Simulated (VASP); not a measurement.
# Sc12H (a cell with a defect) in VASP: a series of runs

The runs below take Sc12H (a cell with a defect) through single point, with PBE+D3(BJ).

All numbers are computed with VASP 6.6.1; they aren't measurements. Logs are shortened: lines on timing, memory, paths and dates and some standing lists are left out, and cuts for length are marked.

## (1) The cell of the first run

The cell holds a defect, 13 atoms: a = 6.620 Å, b = 9.930 Å, c = 5.276 Å, α = 90.00°, β = 90.00°, γ = 120.00°.

## (2) Single point, PBE+D3(BJ)

INCAR reads:

```
ALGO = Normal ; EDIFF = 1E-6
ENCUT = 400 ; GGA = PE
GGA_COMPAT = False ; ISIF = 2
ISMEAR = -1 ; IVDW = 12
LASPH = True ; LCHARG = False
LREAL = False ; LWAVE = False
NBANDS = 78 ; NELM = 120
PREC = Accurate ; SIGMA = 0.1
```

KPOINTS reads:

```
k-points
0
Gamma
  3 2 3
```

POSCAR reads:

```
Sc12H
1.0
    6.6200000000      0.0000000000      0.0000000000
   -4.9650000000      8.5996320000      0.0000000000
    0.0000000000      0.0000000000      5.2761400000
Sc H
12 1
Direct
   -0.0370667797     -0.0453740346     -0.0570303290
    0.2080441571      0.2372310815      0.4977881557
    0.0429786563      0.3285838278      0.0756992802
    0.1804772911      0.5930835180      0.5096528902
    0.0093322407      0.6445275798     -0.0033547252
    0.1228830188      0.8943173382      0.4385402965
    0.4421951303     -0.0436995444     -0.0281645294
    0.7185347349      0.2575226475      0.5439393193
    0.4890001505      0.3068038260     -0.0172664107
    0.6661330096      0.5916415958      0.5355998893
    0.5465699594      0.6964135210      0.0669239254
    0.6153989988      0.8791422703      0.4590666662
    0.4719258136      0.7084489197      0.7374330476
```

Potentials or basis: VASP PAW PBE potentials, release 64 (Sc_sv, H).

Launch:

```sh
$ cat potpaw_PBE.64/Sc_sv/POTCAR potpaw_PBE.64/H/POTCAR > POTCAR
$ mpirun -np 1 vasp_std > vasp.out
```

OUTCAR:

```text
EDIFF = 1E-6
   ENCUT = 400
   GGA = PE
   ISIF = 2
   ISMEAR = -1
   IVDW = 12
   LASPH = True
   LREAL = False
   NELM = 120
   PREC = Accurate
 IVDW          = 12

 ion  position               nearest neighbor table
   1  0.963  0.955  0.943-  11 2.74   6 2.99   6 3.03   7 3.17   5 3.26  12 3.26   2 3.39  12 3.40

   2  0.208  0.237  0.498-   3 2.82   9 3.03   9 3.17   6 3.18   8 3.29  10 3.31   8 3.35   1 3.39

   3  0.043  0.329  0.076-   2 2.82   9 3.11   8 3.11   4 3.25   5 3.28   8 3.39
   4  0.180  0.593  0.510-  13 2.07  12 2.87   5 2.95   5 3.07  11 3.15   8 3.21   6 3.22  10 3.23
                             3 3.25  10 3.40
   5  0.009  0.645  0.997-   4 2.95   7 2.99   4 3.07  10 3.19   6 3.21   1 3.26   3 3.28  11 3.35
                            11 3.37   9 3.40
   6  0.123  0.894  0.439-   1 2.99   1 3.03  10 3.06   7 3.10   2 3.18   5 3.21   4 3.22  12 3.29
                            12 3.34   7 3.39
   7  0.442  0.956  0.972-   5 2.99  11 3.03  12 3.06   6 3.10   1 3.17  12 3.18   9 3.34   6 3.39

   8  0.719  0.258  0.544-   9 2.94   3 3.11   4 3.21   2 3.29   2 3.35   3 3.39
   9  0.489  0.307  0.983-   8 2.94   2 3.03   3 3.11   2 3.17   7 3.34   5 3.40  10 3.41
  10  0.666  0.592  0.536-  11 2.94   6 3.06  12 3.06   5 3.19  11 3.22   4 3.23   2 3.31   4 3.40
                             9 3.41
  11  0.547  0.696  0.067-  13 1.83  12 2.64   1 2.74  10 2.94   7 3.03   4 3.15  10 3.22   5 3.35
                             5 3.37
  12  0.615  0.879  0.459-  13 2.08  11 2.64   4 2.87  10 3.06   7 3.06   7 3.18   1 3.26   6 3.29
                             6 3.34   1 3.40
  13  0.472  0.708  0.737-  11 1.83   4 2.07  12 2.08

  LATTYP: Found a simple monoclinic cell.
 ALAT       =     6.6200000000
 B/A-ratio  =     0.7970000000
 C/A-ratio  =     1.3228756170
 COS(beta)  =    -0.1889822420

  Lattice vectors:

 A1 = (   6.6200000000,   0.0000000000,   0.0000000000)
 A2 = (   0.0000000000,   0.0000000000,   5.2761400000)
 A3 = (  -1.6550000000,  -8.5996320000,   0.0000000000)

Analysis of symmetry for initial positions (statically):
=====================================================================
 Subroutine PRICEL returns:
 Original cell was already a primitive cell.

 Routine SETGRP: Setting up the symmetry group for a
 simple monoclinic supercell.

 Subroutine GETGRP returns: Found  1 space group operations
 (whereof  1 operations were pure point group operations)
 out of a pool of  4 trial point group operations.

The static configuration has the point symmetry C_1 .

Analysis of symmetry for dynamics (positions and initial velocities):
=====================================================================
 Subroutine PRICEL returns:
 Original cell was already a primitive cell.

 Routine SETGRP: Setting up the symmetry group for a
 simple monoclinic supercell.

 Subroutine GETGRP returns: Found  1 space group operations
 (whereof  1 operations were pure point group operations)
 out of a pool of  4 trial point group operations.

The dynamic configuration has the point symmetry C_1 .

 Subroutine INISYM returns: Found  1 space group operations
 (whereof  1 operations are pure point group operations),
 and found     1 'primitive' translations

----------------------------------------------------------------------------------------

                                     Primitive cell

  volume of cell :     300.3683

  direct lattice vectors                    reciprocal lattice vectors
     6.620000000  0.000000000  0.000000000     0.151057402  0.087213034  0.000000000
    -4.965000000  8.599632000  0.000000000     0.000000000  0.116284046  0.000000000
     0.000000000  0.000000000  5.276140000     0.000000000  0.000000000  0.189532499

  length of vectors
     6.620000000  9.929999775  5.276140000     0.174426065  0.116284046  0.189532499

  position of ions in fractional coordinates (direct lattice)
     0.962933220  0.954625965  0.942969671
     0.208044157  0.237231081  0.497788156
     0.042978656  0.328583828  0.075699280
     0.180477291  0.593083518  0.509652890
     0.009332241  0.644527580  0.996645275
     0.122883019  0.894317338  0.438540297
     0.442195130  0.956300456  0.971835471
     0.718534735  0.257522647  0.543939319
     0.489000150  0.306803826  0.982733589
     0.666133010  0.591641596  0.535599889
     0.546569959  0.696413521  0.066923925
     0.615398999  0.879142270  0.459066666
     0.471925814  0.708448920  0.737433048

  ion indices of the primitive-cell ions
   primitive index   ion index
                 1           1
                 2           2
                 3           3
                 4           4
                 5           5
                 6           6
                 7           7
                 8           8
                 9           9
                10          10
                11          11
                12          12
                13          13

[... 73 lines left out ...]
   ENCUT  =  400.0 eV  29.40 Ry    5.42 a.u.  10.80 16.19  8.60*2*pi/ulx,y,z
   NELM   =    120;   NELMIN=  2; NELMDL= -5     # of ELM steps
   EDIFF  = 0.1E-05   stopping-criterion for ELM
   LREAL  =      F    real-space projection
   EDIFFG = 0.1E-04   stopping-criterion for IOM
   NSW    =      0    number of steps for IOM
   IBRION =     -1    ionic relax: 0-MD 1-quasi-New 2-CG
   NFREE  =      0    steps in history (QN), initial steepest desc. (CG)
   ISIF   =      2    stress and relaxation
   ISYM   =      2    0-nonsym 1-usesym 2-fastsym
   POTIM  = 0.5000    time-step for ionic-motion
   TEBEG  =    0.0;   TEEND  =   0.0 temperature during run
   PSTRESS=    0.0 pullay stress
   NELECT =     133.0000    total number of electrons
   NUPDOWN=      -1.0000    fix difference up-down
   EMIN   =  10.00;   EMAX   =-10.00  energy-range for DOS
   EFERMI =   0.00;   METHOD = LEGACY
   ISMEAR =    -1;   SIGMA  =   0.10  broadening in eV -4-tet -1-fermi 0-gaus
   EFERMI_NEDOS =   21; number of points for ismear=-14 and -15
   IALGO  =     38    algorithm
   IMIX   =      4    mixing-type and parameters
     AMIX     =   0.40;   BMIX     =  1.00
     AMIX_MAG =   1.60;   BMIX_MAG =  1.00
  volume/ion in A,a.u.               =      23.11       155.92
  Fermi-wavevector in a.u.,A,eV,Ry     =   1.247788  2.357977 21.183915  1.556974
  Thomas-Fermi vector in A             =   2.381904
   LORBIT       =      0    0 simple, 1 ext, 2 COOP (PROOUT), +10 PAW based schemes
   GGA     = PE    functional components
   LHFCALC =     F    Hartree Fock is set to
   AEXX    =    0.0000 exact exchange contribution
   IVDW    =    12    specifies the selected vdW correction
   LEPSILON=     F    determine dielectric tensor
   LRPA    =     F    only Hartree local field effects (RPA)
 non-spin polarized calculation
  energy-cutoff  :      400.00
  volume of cell :      300.37
 maximum number of plane-waves:      5476
 NGX is ok and might be reduce to    48

 number of electron     132.9999994 magnetization

 Free energy of the ion-electron system (eV)
  ---------------------------------------------------
  ext. energy  EPLUGINS =         0.00000000
  ---------------------------------------------------
  free energy    TOTEN  =       -76.52950602 eV

  energy without entropy =      -75.78987221  energy(sigma->0) =      -76.15968911

 E-fermi :   3.6197     XC(G=0):  -9.8125

 val. band max:        3.6194584507   @ k =   0.0000   0.0000   0.0000
 cond. band min:       3.6200297033   @ k =  -0.3333   0.5000   0.3333
 fundamental gap:      0.0005712526
 Fermi energy:         3.6196709576

 k-point     1 :       0.0000    0.0000    0.0000
  band No.  band energies     occupation
      1     -46.0166      2.00000
      2     -45.9193      2.00000
      3     -45.8635      2.00000
      4     -45.8273      2.00000
      5     -45.7914      2.00000
      6     -45.7789      2.00000
[... 70 lines left out ...]
     77       4.8088      0.00001
     78       4.8686      0.00001
[... 727 lines left out ...]
     77       4.5520      0.00018
     78       4.6160      0.00009

------------------------ aborting loop because EDIFF is reached ----------------------------------------

 Edisp (eV)   -4.72513

 E8    (eV) :    -2.2732

  FORCE on cell =-STRESS in cart. coord.  units (eV):
  Direction    XX          YY          ZZ          XY          YZ          ZX
  --------------------------------------------------------------------------------------
  -------------------------------------------------------------------------------------
  Total      -1.88522    -5.66350     1.14465     0.35225    -0.69999     0.06809
  in kB     -10.05582   -30.20933     6.10560     1.87894    -3.73380     0.36317
  external pressure =      -11.39 kB  Pullay stress =        0.00 kB

 VOLUME and BASIS-vectors are now :
 -----------------------------------------------------------------------------
  energy-cutoff  :      400.00
  volume of cell :      300.37
      direct lattice vectors                 reciprocal lattice vectors
     6.620000000  0.000000000  0.000000000     0.151057402  0.087213034  0.000000000
    -4.965000000  8.599632000  0.000000000     0.000000000  0.116284046  0.000000000
     0.000000000  0.000000000  5.276140000     0.000000000  0.000000000  0.189532499

 POSITION                                       TOTAL-FORCE (eV/Angst)
 -----------------------------------------------------------------------------------
      1.63490      8.20943      4.97524        -0.037840      1.542381     -0.003942
      0.19940      2.04010      2.62640        -0.167950     -0.225962      0.520426
     -1.34690      2.82570      0.39940        -0.668868      0.098332     -1.197810
     -1.74990      5.10030      2.68900         0.269750     -0.917160      0.296907
     -3.13830      5.54270      5.25844        -0.728487     -0.148668      0.418573
     -3.62680      7.69080      2.31380         0.478814     -0.103841      0.151951
     -1.82070      8.22383      5.12754         0.242520      1.195037     -0.457924
      3.47810      2.21460      2.86990        -0.063883     -0.465186     -0.308327
      1.71390      2.63840      5.18504         0.410408      0.358524      0.801412
      1.47230      5.08790      2.82590         0.173767     -0.786798      0.379572
      0.16060      5.98890      0.35310         0.005872     -2.460276     -0.598177
     -0.29100      7.56030      2.42210         0.253540      1.836902      1.363341
     -0.39330      6.09240      3.89080        -0.167644      0.076716     -1.366000
 -----------------------------------------------------------------------------------
    total drift:                                0.000597      0.000108     -0.002279

  FREE ENERGIE OF THE ION-ELECTRON SYSTEM (eV)
  ---------------------------------------------------
  free  energy   TOTEN  =       -81.2546393572 eV

  energy  without entropy=      -80.5150055514  energy(sigma->0) =      -80.88482245
```

Run time: 7.5 min. Hardware: 1 thread of Intel Xeon 8259CL, shared host; peak memory 0.36 GiB.

What came out:

| Quantity | Value |
| --- | --- |
| Free energy | -81.2546 eV |
| Pressure | -1.1 GPa |
| Largest force | 2.532 eV/Å |
| Band gap on the k mesh | zero (an odd number of electrons rules out a gap without spin polarisation) |
| Dispersion energy per atom | -0.363 eV |

Forces in eV/Å, atoms in the order of the input:
```
Sc  -0.038  1.542 -0.004
Sc  -0.168 -0.226  0.520
Sc  -0.669  0.098 -1.198
Sc   0.270 -0.917  0.297
Sc  -0.728 -0.149  0.419
Sc   0.479 -0.104  0.152
Sc   0.243  1.195 -0.458
Sc  -0.064 -0.465 -0.308
Sc   0.410  0.359  0.801
Sc   0.174 -0.787  0.380
Sc   0.006 -2.460 -0.598
Sc   0.254  1.837  1.363
H   -0.168  0.077 -1.366
```

Stress tensor (GPa, compression positive):
```
-1.01  0.19  0.04
 0.19 -3.02 -0.37
 0.04 -0.37  0.61
```

Caveat: the k points lie up to 0.40 Å⁻¹ apart, too coarse for converged energies and pressures of a metal; the atoms stand as in a frame of molecular dynamics.

## (3) Single point, PBE+D3(BJ)

INCAR reads:

```
  PREC = Accurate
  ENCUT = 400
  EDIFF = 1E-6
  ISMEAR = -1
  SIGMA = 0.1
  LREAL = F
  LASPH = T
  NELM = 120
  ALGO = Normal
  ISIF = 2
  LWAVE = F
  LCHARG = F
  GGA = PE
  IVDW = 12
  NBANDS = 78
  GGA_COMPAT = F
```

KPOINTS reads:

```
regular mesh
0
Gamma
  3 2 3
```

POSCAR reads:

```
Sc12H
1.0
    6.6200000000      0.0000000000      0.0000000000
   -4.9650000000      8.5996320000      0.0000000000
    0.0000000000      0.0000000000      5.2761400000
Sc H
12 1
Direct
   -0.0748217342     -0.0284430776     -0.1067826100
    0.1692653073      0.2391613967      0.5442425713
    0.0351606115      0.3176763843      0.0548317520
    0.1503845996      0.5454070593      0.5580405372
    0.0436760153      0.6293525118      0.0926055791
    0.1735702375      0.9056666611      0.4779441031
    0.4184266297     -0.0126517042     -0.0994856088
    0.6850998800      0.2396497897      0.4969542127
    0.5394099240      0.3353864444     -0.0258901394
    0.7148124622      0.6042816716      0.5421198073
    0.5424044386      0.6789360289      0.0329407484
    0.6072049469      0.8858402313      0.4558446137
    0.4660452076      0.7056232174      0.6494141550
```

Potentials or basis: VASP PAW PBE potentials, release 64 (Sc_sv, H).

Launch:

```sh
$ cat potpaw_PBE.64/Sc_sv/POTCAR potpaw_PBE.64/H/POTCAR > POTCAR
$ mpirun -np 1 vasp_std > vasp.out
```

Wall time 8.3 min (1 thread of Intel Xeon 8259CL, shared host); peak memory 0.36 GiB.

Results (log left out):

```yaml
Free_energy: -81.0532 eV
Pressure: -1.2 GPa
Largest_force: 2.172 eV/Å
Band_gap_on_the_k_mesh: zero (an odd number of electrons rules out a gap without spin polarisation)
Dispersion_energy_per_atom: -0.363 eV
```

Forces on the atoms (eV/Å):
```
Sc   0.479  0.701  1.504
Sc   0.843 -0.271 -0.485
Sc  -0.467  0.079 -0.564
Sc   0.569  0.114  0.654
Sc  -1.179  0.791 -1.007
Sc  -1.143 -0.193 -1.643
Sc   1.094  0.188  1.867
Sc  -0.006 -0.257 -0.220
Sc  -0.379  0.340  0.733
Sc  -0.559 -0.589  0.273
Sc  -0.478 -1.212 -0.823
Sc   0.326  0.961 -0.840
H    0.899 -0.652  0.551
```

Stress tensor (GPa, compression positive):
```
-2.06  0.11 -0.45
 0.11 -2.33  0.23
-0.45  0.23  0.73
```

Levels at points of the mesh, in eV from the Fermi level:
```csv
k point,band 63,band 64,band 65,band 66,band 67,band 68,band 69,band 70
"(0.00, 0.00, 0.00)",-0.41,-0.38,-0.26,-0.22,-0.18,0.06,0.10,0.23
"(0.00, 0.50, 0.00)",-0.44,-0.35,-0.32,-0.21,-0.08,0.09,0.13,0.20
```

Caveat: the k points lie up to 0.40 Å⁻¹ apart, too coarse for converged energies and pressures of a metal; the atoms stand as in a frame of molecular dynamics.

## (4) Single point, PBE+D3(BJ)

INCAR reads:

```
PREC     = Accurate       # precision mode
ENCUT    = 400            # plane-wave cutoff, eV
EDIFF    = 1E-6           # SCF threshold, eV
ISMEAR   = -1             # smearing method
SIGMA    = 0.1            # smearing width, eV
LREAL    = False          # projectors in reciprocal space
LASPH    = True           # aspherical terms in the spheres
NELM     = 120            # most SCF steps
ALGO     = Normal         # electronic algorithm
ISIF     = 2              # what is computed and relaxed
LWAVE    = False          # write WAVECAR
LCHARG   = False          # write CHGCAR
GGA      = PE             # functional
IVDW     = 12             # dispersion correction
NBANDS   = 78             # bands
GGA_COMPAT= False
```

KPOINTS reads:

```
Automatic mesh
0
Gamma
  3 2 3
```

POSCAR reads:

```
Sc12H
1.0
    6.6200000000      0.0000000000      0.0000000000
   -4.9650000000      8.5996320000      0.0000000000
    0.0000000000      0.0000000000      5.2761400000
Sc H
12 1
Direct
   -0.0792544617      0.0054653501     -0.0825034969
    0.1587940421      0.2306377761      0.5602012077
    0.0064432000      0.3099202384      0.0143855167
    0.1520363609      0.5087775849      0.6251539952
    0.0520746183      0.6363411830      0.1375626879
    0.1786948975      0.9114924918      0.4472777447
    0.4428392480      0.0271290678     -0.0874123886
    0.6500509907      0.2164627510      0.4431080297
    0.5789375728      0.3699228060      0.0011940547
    0.7406881781      0.5899205920      0.5542877937
    0.4958247752      0.6256314224     -0.0268757084
    0.6274997434      0.9092947233      0.4376874003
    0.4650562717      0.6730055426      0.6185961707
```

Launch:

```sh
$ cat potpaw_PBE.64/Sc_sv/POTCAR potpaw_PBE.64/H/POTCAR > POTCAR
$ mpirun -np 1 vasp_std > vasp.out
```

It took 7.9 min on 1 thread of Intel Xeon 8259CL, shared host; peak memory 0.36 GiB.

Results (log left out):

* Free energy: -79.9404 eV
* Pressure: 0.1 GPa
* Largest force: 2.696 eV/Å
* Band gap on the k mesh: zero (an odd number of electrons rules out a gap without spin polarisation)
* Dispersion energy per atom: -0.363 eV

Forces in eV/Å, atoms in the order of the input:
```
Sc   0.853 -1.435  1.201
Sc   1.339 -0.343 -1.678
Sc  -0.596  0.049  1.590
Sc  -1.456  1.013 -2.031
Sc  -0.019  0.454 -1.496
Sc  -1.352  0.095  0.026
Sc   0.427 -0.254  0.831
Sc   0.396  0.676  0.599
Sc  -0.720 -0.825 -0.192
Sc  -0.798 -0.241 -0.114
Sc   0.373  1.532  1.742
Sc   0.537 -1.210 -0.159
H    1.016  0.490 -0.318
```

Stress tensor (GPa, compression positive):
```
-1.81 -0.50 -1.34
-0.50  0.63 -0.38
-1.34 -0.38  1.39
```

Levels at points of the mesh, in eV from the Fermi level:
| k point | band 64 | band 65 | band 66 | band 67 | band 68 | band 69 | band 70 | band 71 |
| --- | --- | --- | --- | --- | --- | --- | --- | --- |
| (0.00, 0.00, 0.00) | -0.35 | -0.24 | -0.16 | -0.12 | 0.11 | 0.18 | 0.21 | 0.41 |
| (0.00, 0.50, 0.00) | -0.31 | -0.30 | -0.13 | -0.12 | 0.15 | 0.25 | 0.30 | 0.35 |

Caveat: the k points lie up to 0.40 Å⁻¹ apart, too coarse for converged energies and pressures of a metal; the atoms stand as in a frame of molecular dynamics.

## (5) The runs side by side

| cell | gap on the mesh (eV) | pressure (GPa) | largest force (eV/Å) |
| --- | --- | --- | --- |
| as given, atomic positions A | none | -1.1 | 2.53 |
| as given, atomic positions B | none | -1.2 | 2.17 |
| as given, atomic positions C | none | 0.1 | 2.70 |

Alike in all rows: task single point; level PBE+D3(BJ); potentials or basis VASP PAW PBE potentials, release 64 (Sc_sv, H); no spin polarisation; k mesh 3 × 2 × 3; cutoff (eV) 400; smearing fermi-dirac 0.1 eV.

Caveats: all runs use coarse meshes; the atoms stand as in a frame of molecular dynamics.

Absolute energies hang on the potentials; compare differences alone.

The gap in the log of VASP goes by the Fermi energy; the results here count the filled bands.